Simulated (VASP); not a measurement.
Here is a VASP 6.6.1 calculation.

INCAR

```
ALGO     = Normal         # electronic algorithm
DIPOL    = 0.5 0.5 0.500
EDIFF    = 1E-7           # SCF threshold, eV
ENCUT    = 520            # plane-wave cutoff, eV
GGA      = PS             # functional
IDIPOL   = 3            
ISIF     = 2              # what is computed and relaxed
ISMEAR   = 0              # smearing method
LASPH    = True           # aspherical terms in the spheres
LCHARG   = True           # write CHGCAR
LDIPOL   = True         
LELF     = True           # ELF
LREAL    = False          # projectors in reciprocal space
LVACPOTAV= True         
LVHAR    = True         
LWAVE    = False          # write WAVECAR
NBANDS   = 35             # bands
NELM     = 100            # most SCF steps
PREC     = Accurate       # precision mode
SIGMA    = 0.1            # smearing width, eV
```

Contents of KPOINTS:

```
k-points
0
Gamma
  12 12 1
```

POSCAR

```
Co2PtO4
1.0
    2.8101831225      0.0000000000      0.0000000000
   -1.4050915613      2.4336899734      0.0000000000
    0.0000000000      0.0000000000     22.8253249521
O Co Pt
4 2 1
Direct
    0.0000000000      0.0000000000      0.3285823977
    0.6666666667      0.3333333333      0.4129821504
    0.6666666667      0.3333333333      0.5870178496
    0.3333333333      0.6666666667      0.6714176023
    0.3333333333      0.6666666667      0.3707822740
    0.0000000000      0.0000000000      0.6292177260
    0.6666666667      0.3333333333      0.5000000000
```

Potentials or basis: VASP PAW PBE potentials, release 64 (O, Co, Pt).

The run is started by

```bash
$ cat potpaw_PBE.64/O/POTCAR potpaw_PBE.64/Co/POTCAR potpaw_PBE.64/Pt/POTCAR > POTCAR
$ mpirun -np 1 vasp_std > vasp.out
```

Question: Predict the band gap on the k mesh.

Answer: Zero (band 26 reaches -1.35 eV, above the bottom of band 27 at -1.49 eV).

Question: Predict the largest force.

Answer: 1.625 eV/Å.

Forces on the atoms (eV/Å):
```
O    0.000  0.000  1.287
O    0.000  0.000  0.158
O    0.000  0.000 -0.158
O    0.000  0.000 -1.287
Co   0.000  0.000 -1.625
Co   0.000  0.000  1.625
Pt   0.000  0.000  0.000
```

Caveat: the PAW data sets were made with another functional, which shifts forces and pressure a little; spin-orbit coupling is left out, which moves the levels of the heavy elements; the run has no spin polarisation; semilocal functionals often make such compounds metallic where correlation or magnetic order opens a gap, which also shifts bond lengths. Spin polarisation is off, so any magnetic state and its effect on volume and gap are missing.

Time and hardware: the PBEsol single point behind this (7 atoms in its input) needed 4.2 min (wall time) on one MPI rank of Intel Xeon 6975P-C. The host was shared with other jobs.
